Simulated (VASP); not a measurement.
Set up this calculation in VASP 6.6.1, as the native input.

```
Task                   : relaxation of cell and atoms
Functional             : PBE
Potentials or basis    : VASP PAW PBE potentials, release 64 (V_sv, As)
Cutoff                 : 500 eV
k mesh                 : 4 × 4 × 4
Occupations            : gaussian, width 0.1 eV
Spin                   : collinear spin, ferromagnetic start
Starting moments       : [1.92, 1.92, 0.0, 0.0, 0.0, 0.0, 0.0, 0.0] μB
Dipole correction      : no
Further INCAR settings : ALGO = Normal; EDIFF = 1e-07; IBRION = 2; EDIFFG = -0.04; NSW = 90; ISIF = 3
```

The structure of VAs3 lies in POSCAR:

```
VAs3
1.0
    5.3840852930      0.0000000000      0.0000000000
    0.0000000000      5.3840852930      0.0000000000
    0.0000000000      0.0000000000      5.3840852930
V As
2 6
Direct
    0.0000000000      0.0000000000      0.0000000000
    0.5000000000      0.5000000000      0.5000000000
    0.0000000000      0.5000000000      0.2500000000
    0.0000000000      0.5000000000      0.7500000000
    0.2500000000      0.0000000000      0.5000000000
    0.7500000000      0.0000000000      0.5000000000
    0.5000000000      0.7500000000      0.0000000000
    0.5000000000      0.2500000000      0.0000000000
```

The input as run:

INCAR

```
ALGO     = Normal         # electronic algorithm
EDIFF    = 1E-7           # SCF threshold, eV
EDIFFG   = -0.04          # ionic threshold
ENCUT    = 500            # plane-wave cutoff, eV
GGA      = PE             # functional
GGA_COMPAT= F            
IBRION   = 2              # ionic algorithm
ISIF     = 3              # what is computed and relaxed
ISMEAR   = 0              # smearing method
ISPIN    = 2              # spin polarisation
LASPH    = T              # aspherical terms in the spheres
LCHARG   = F              # write CHGCAR
LMAXMIX  = 4              # l up to which the mixer works
LORBIT   = 11             # projections on sites
LREAL    = F              # projectors in reciprocal space
LWAVE    = F              # write WAVECAR
MAGMOM   = 1.92 1.92 0 0 0 0 0 0 # initial moments
NELM     = 200            # most SCF steps
NELMIN   = 4            
NSW      = 90             # ionic steps
PREC     = Accurate       # precision mode
SIGMA    = 0.1            # smearing width, eV
```

KPOINTS

```
k-points
0
Gamma
  4 4 4
```

Potentials or basis: VASP PAW PBE potentials, release 64 (V_sv, As).

Launch:

```sh
$ cat potpaw_PBE.64/V_sv/POTCAR potpaw_PBE.64/As/POTCAR > POTCAR
$ mpirun -np 1 vasp_std > vasp.out
```

Results of the run:

| Property | Result |
| --- | --- |
| Relaxed volume | 16.84 Å³/atom |
| Relaxed cell | a = 5.126 Å, b = 5.126 Å, c = 5.126 Å, α = 90.00°, β = 90.00°, γ = 90.00° |
| Space group after relaxing (to 0.1 Å) | Pm-3n (No. 223) |
| Energy gained by relaxing | 64.2 meV/atom |
| Ionic steps | 4 |
| Pressure after relaxing | 0.0 GPa |
| Band gap on the k mesh | zero (filled and empty bands overlap) |
| Net moment | 0.00 μB per cell |
| Valence electrons inside the program's atomic spheres | V 11.33; As 2.71 |

Caveat: the moments typed at the start vanished in this run.

Wall time 21 min on 1 thread of AMD EPYC 7R13, on a shared host, peak memory 0.33 GiB.
